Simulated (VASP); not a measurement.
Write the native input for VASP 6.6.1 that does the following.

```
Task                   : single point
Functional             : PBE
Potentials or basis    : VASP PAW PBE potentials, release 64 (Y_sv, N)
Cutoff                 : 600 eV
k mesh                 : 9 × 9 × 9
Occupations            : gaussian, width 0.015 eV
Spin                   : no spin polarisation
Dipole correction      : no
Further INCAR settings : ALGO = Normal; EDIFF = 1e-06; NBANDS = 15
```

The structure of YN lies in POSCAR:

```
YN
1.0
    0.0000000000      2.4385000000      2.4385000000
    2.4385000000      0.0000000000      2.4385000000
    2.4385000000      2.4385000000      0.0000000000
Y N
1 1
Direct
    0.0000000000      0.0000000000      0.0000000000
    0.5000000000      0.5000000000      0.5000000000
```

One way to write it, as run:

INCAR

```
SYSTEM = YN
ALGO = Normal
EDIFF = 1E-6
ENCUT = 600
GGA = PE
GGA_COMPAT = .False.
ISIF = 2
ISMEAR = 0
LASPH = .True.
LCHARG = .False.
LREAL = .False.
LWAVE = .False.
NBANDS = 15
NELM = 120
PREC = Accurate
SIGMA = 0.015
```

KPOINTS

```
k-points
0
Gamma
  9 9 9
  0 0 0
```

Potentials or basis: VASP PAW PBE potentials, release 64 (Y_sv, N).

Run with:

```sh
$ cat potpaw_PBE.64/Y_sv/POTCAR potpaw_PBE.64/N/POTCAR > POTCAR
$ mpirun -np 1 vasp_std > vasp.out
```

It gave:

- Pressure: 2.7 GPa
- Band gap on the k mesh: 0.23 eV, indirect (least direct gap 0.64 eV)

Run time: 11 s on 1 thread of Intel(R) Xeon(R) 6975P-C (Granite Rapids), on a shared host, peak memory 0.18 GiB.
